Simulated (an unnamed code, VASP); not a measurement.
## MgO: VASP beside the unnamed code

```
CELL_PARAMETERS angstrom
5.52307 0.00000 0.00000
0.00000 5.52307 0.00000
0.00000 0.00000 5.52307
ATOMIC_POSITIONS crystal
Mg 0.25000 0.99485 0.50000
Mg 0.00000 0.50515 0.25000
Mg 0.50000 0.75000 0.00000
Mg 0.75000 0.99485 0.50000
Mg 0.00000 0.50515 0.75000
Mg 0.50000 0.25000 0.00000
O 0.25000 0.51130 0.00000
O 0.50000 0.98870 0.25000
O 0.00000 0.75000 0.50000
O 0.75000 0.51130 0.00000
O 0.50000 0.98870 0.75000
O 0.00000 0.25000 0.50000
```

Change from the starting cell: mode 14 frozen in at -0.043 Å and mode 24 at +0.029 Å (largest displacements).

Alike in both runs: task single point; functional LDA; k mesh 4 × 4 × 4; occupations gaussian, width 0.05 eV; no spin polarisation.

|  | VASP | unnamed code |
| --- | --- | --- |
| version | VASP 6.6.1 | unnamed code |
| potentials or method | VASP PAW LDA potentials, release 64 (Mg, O), cutoff 520 eV | scalar-relativistic, plane waves, PAW |
| valence electrons in the cell | 48 | 96 |

|  | VASP | unnamed code | unnamed code less VASP |
| --- | --- | --- | --- |
| gap on the k mesh at the Fermi level (eV) | 2.85 | 2.86 | +0.009 |
| least direct gap on the mesh (eV) | 2.85 | 2.86 | +0.009 |
| pressure (GPa) | -0.5 | 0.2 | +0.71 |
| rms of the force components (eV/Å) | 0.256 | 0.249 | -0.0064 |

LDA's correlation is that of Perdew and Zunger in VASP and of Perdew and Wang (1992) in the unnamed code. Atom by atom the forces differ by 0.006 eV/Å (rms over components). VASP's potentials hold 48 valence electrons a cell and the unnamed code's 96, so a difference there can come from the potentials and not from the codes.

Cost of the runs:

|  | VASP | unnamed code |
| --- | --- | --- |
| wall time | not given | 6 s |
| run on | 1 core | 4 threads |
| processor | Intel Xeon 8259CL | Arm Neoverse V1 |
| launch command | `mpirun -np 1 vasp_std > vasp.out` | `dft run input.yaml --threads 4 --pin off --max-ram 8192MiB --backend cpu --events-out ev --progress --plain --runs-dir out` |

Each run was timed once on a shared host, so it is rough. A time includes anything else that the run computed. The unnamed code was a development build.
